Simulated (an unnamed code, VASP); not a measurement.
SiO2: VASP beside the unnamed code

File POSCAR:

```
SiO2
1.0
    4.4964431302      0.0000000000      0.0000000000
    0.0000000000      4.4964431302      0.0000000000
    0.0000000000      0.0000000000      2.9676524660
Si O
2 4
Direct
    0.0000000000      0.0000000000      0.0000000000
    0.5000000000      0.5000000000      0.5000000000
    0.3050000000      0.3050000000      0.0000000000
    0.6950000000      0.6950000000      0.0000000000
    0.8050000000      0.1950000000      0.5000000000
    0.1950000000      0.8050000000      0.5000000000
```

Contents of INCAR.step1:

```
SYSTEM = SiO2
PREC = Accurate
ENCUT = 600
ISMEAR = -1
SIGMA = 0.08
LREAL = .False.
LASPH = .True.
NELM = 80
GGA = PE
ALGO = Normal
EDIFF = 1E-4
LWAVE = .True.
LCHARG = .False.
```

The input INCAR.step2:

```
SYSTEM = SiO2
PREC = Accurate
ENCUT = 600
EDIFF = 1E-6
ISMEAR = -1
SIGMA = 0.08
LREAL = .False.
LASPH = .True.
NELM = 80
ALGO = Normal
ISIF = 3
LWAVE = .False.
LCHARG = .False.
METAGGA = R2SCAN
LMIXTAU = .True.
IBRION = 2
NSW = 60
EDIFFG = -0.005
ISTART = 1
```

KPOINTS

```
Automatic mesh
0
Gamma
  8 8 11
  0 0 0
```

Input for the unnamed code:

```yaml
crystal:
  lattice:
    - [4.4964431302, 0.0, 0.0]
    - [0.0, 4.4964431302, 0.0]
    - [0.0, 0.0, 2.967652466]
  atoms:
    - { symbol: Si, position: [0.0, 0.0, 0.0] }
    - { symbol: Si, position: [0.5, 0.5, 0.5] }
    - { symbol: O, position: [0.305, 0.305, 0.0] }
    - { symbol: O, position: [0.695, 0.695, 0.0] }
    - { symbol: O, position: [0.805, 0.195, 0.5] }
    - { symbol: O, position: [0.195, 0.805, 0.5] }
kpoints:
  mp_grid: { grid: [8, 8, 11] }
scf:
  occupations: { method: fermi_dirac, width: 0.08 }
hamiltonian:
  xc: r2scan
  pseudopotentials: { kind: paw }
output:
  forces: true
  stress: true
relax:
  f_tol: 0.005
  max_steps: 40
  cell: {}
```

Alike in both runs: task relaxation of cell and atoms; functional r2SCAN; k mesh 8 × 8 × 11; occupations fermi-dirac, width 0.08 eV; no spin polarisation.

```csv
,VASP,unnamed code
version,VASP 6.6.1,unnamed code
potentials or method,"VASP PAW PBE potentials, release 64 (Si, O)","PAW with the unnamed code's default frozen-core files, scalar-relativistic"
plane-wave cutoff (eV),600,500
valence electrons in the cell,32,32
```

The unnamed code gave:

* relaxed volume (Å³/atom): 7.79
* relaxed cell length with the largest relative difference (Å): 2.669

Q: What did VASP give for the same quantities?

A: Relaxed volume (Å³/atom): 7.79; relaxed cell length with the largest relative difference (Å): 2.672.

VASP's potentials were made for PBE, not for r2SCAN.

Noted on VASP's run: the volume moved by over 15 %.

How long it took:

- unnamed code: 49 s of wall time on 2 threads of an Intel Xeon at 2.7 GHz, started by `dft run input.yaml --threads 2 --pin off --max-ram 5120MiB --backend cpu --events-out ev --progress --plain --runs-dir out`.

Each run was timed once on a host shared with other jobs, which can slow it. The unnamed code's time covers its whole relaxation, of 9 steps. The unnamed code was a development build.
